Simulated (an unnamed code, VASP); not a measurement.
## One calculation of ZnTe4Ru2, two programs

Contents of INCAR:

```
SYSTEM = ZnTe4Ru2
ALGO     = Normal         ! electronic algorithm
EDIFF    = 1E-6           ! SCF threshold, eV
EDIFFG   = -0.01          ! ionic threshold
ENCUT    = 600            ! plane-wave cutoff, eV
GGA      = PE             ! functional
IBRION   = 2              ! ionic algorithm
ISIF     = 3              ! what is computed and relaxed
ISMEAR   = 0              ! smearing method
LASPH    = .TRUE.         ! aspherical terms in the spheres
LCHARG   = .FALSE.        ! write CHGCAR
LREAL    = .FALSE.        ! projectors in reciprocal space
LWAVE    = .FALSE.        ! write WAVECAR
NELM     = 60             ! most SCF steps
NSW      = 60             ! ionic steps
PREC     = Accurate       ! precision mode
SIGMA    = 0.1329         ! smearing width, eV
```

Contents of KPOINTS:

```
k-points
0
G
  4 4 4
  0 0 0
```

The input POSCAR:

```
ZnTe4Ru2
1.0
    0.0000000000      5.9608180000      0.0000000000
    5.9608180000      0.0000000000      0.0000000000
    2.9804090000      2.9804090000     -5.9588700000
Ru Zn Te
2 1 4
Direct
    0.5000000000      0.5000000000      0.0000000000
    0.7500000000      0.2500000000      0.5000000000
    0.0000000000      0.0000000000      0.0000000000
    0.3750000000      0.3750000000      0.7500000000
    0.6250000000      0.1250000000      0.2500000000
    0.8750000000      0.8750000000      0.7500000000
    0.1250000000      0.6250000000      0.2500000000
```

Input for the unnamed code:

```yaml
crystal:
  lattice:
    - [0.0, 5.960818, 0.0]
    - [5.960818, 0.0, 0.0]
    - [2.980409, 2.980409, -5.95887]
  atoms:
    - { symbol: Ru, position: [0.5, 0.5, 0.0] }
    - { symbol: Ru, position: [0.75, 0.25, 0.5] }
    - { symbol: Zn, position: [0.0, 0.0, 0.0] }
    - { symbol: Te, position: [0.375, 0.375, 0.75] }
    - { symbol: Te, position: [0.625, 0.125, 0.25] }
    - { symbol: Te, position: [0.875, 0.875, 0.75] }
    - { symbol: Te, position: [0.125, 0.625, 0.25] }
  symmetry: { tolerance: 0.0003 }
kpoints:
  mp_grid: { grid: [4, 4, 4], shift: [0, 0, 0] }
magnetization:
  spin_polarized: false
scf:
  occupations: { method: gaussian, width: 0.1329 }
hamiltonian:
  pseudopotentials: { kind: paw }
  xc: pbe
basis:
  ecutwfc: 420
output:
  forces: true
  stress: true
  eigenvalues: true
  write_density: true
  write_potential: true
  elf: true
  volumetric_format: npy
relax:
  max_steps: 40
  cell: {}
```

Alike in both runs: task relaxation of cell and atoms; functional PBE; k mesh 4 × 4 × 4; occupations gaussian, width 0.1329 eV; no spin polarisation.

|  | VASP | unnamed code |
| --- | --- | --- |
| version | VASP 6.6.1 | unnamed code |
| potentials or method | VASP PAW PBE potentials, release 64 (Ru_pv, Zn, Te) | PAW plane waves |
| plane-wave cutoff (eV) | 600 | 420 |
| valence electrons in the cell | 64 | 108 |

```csv
,VASP,unnamed code,unnamed code less VASP
"gap on the k mesh at the Fermi level, each at its own relaxed structure (eV)",none,none,-
relaxed volume (Å³/atom),28.74,28.81,+0.068
relaxed length of the cell vector where the two differ most in proportion (Å),5.955,5.960,+0.0055
```

A gap of «none» marks a metal or a gap that the smearing closes. VASP's potentials hold 64 valence electrons a cell and the unnamed code's 108, so a difference there can come from the potentials and not from the codes.

Neither program's run includes spin-orbit coupling.
